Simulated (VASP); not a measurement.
## MoSeS: single point with PBEsol+D3(BJ)

The system is MoSeS, a slab with vacuum.

```xyz
3
Lattice="3.1497 0.0000 0.0000 -1.5749 2.7277 0.0000 0.0000 0.0000 24.5400" Properties=species:S:1:pos:R:3 pbc="T T T"
S     1.5749    0.9092   13.9102
Mo    0.0000    1.8185   15.4469
Se    1.5749    0.9092   17.1606
```

```
Program                : VASP 6.6.1
Task                   : single point
Functional             : PBEsol
Dispersion             : D3(BJ)
Potentials or basis    : VASP PAW PBE potentials, release 64 (S, Mo_sv, Se)
Cutoff                 : 400 eV
k mesh                 : 12 × 12 × 1
Occupations            : gaussian, width 0.04 eV
Spin                   : no spin polarisation
Dipole correction      : yes
Further INCAR settings : ALGO = Normal; EDIFF = 1e-06; NBANDS = 20; NELMDL = -8
```

- Largest force: 0.071 eV/Å
- Band gap on the k mesh: 1.68 eV (least direct gap 1.90 eV)
- Dispersion energy per atom: -0.275 eV

Forces in eV/Å, atoms in the order of the input:
```
S    0.000  0.000 -0.071
Mo   0.000  0.000  0.005
Se   0.000  0.000  0.066
```

Levels at points of the mesh, in eV from the valence-band top:
| k point | band 10 | band 11 | band 12 | band 13 | band 14 | band 15 | band 16 | band 17 |
| --- | --- | --- | --- | --- | --- | --- | --- | --- |
| (0.00, 0.00, 0.00) | -2.20 | -1.04 | -1.04 | -0.26 | 3.09 | 3.09 | 3.47 | 3.47 |
| (0.50, 0.00, 0.00) | -2.99 | -2.08 | -0.70 | -0.52 | 2.43 | 2.75 | 3.85 | 4.45 |

Wall time 120 s on 1 thread of AMD EPYC 7R43 64-Core Processor (Zen 3), with other jobs on the host, peak memory 0.26 GiB.

Caveat: the PAW data sets were made with another functional, which shifts forces and pressure a little.
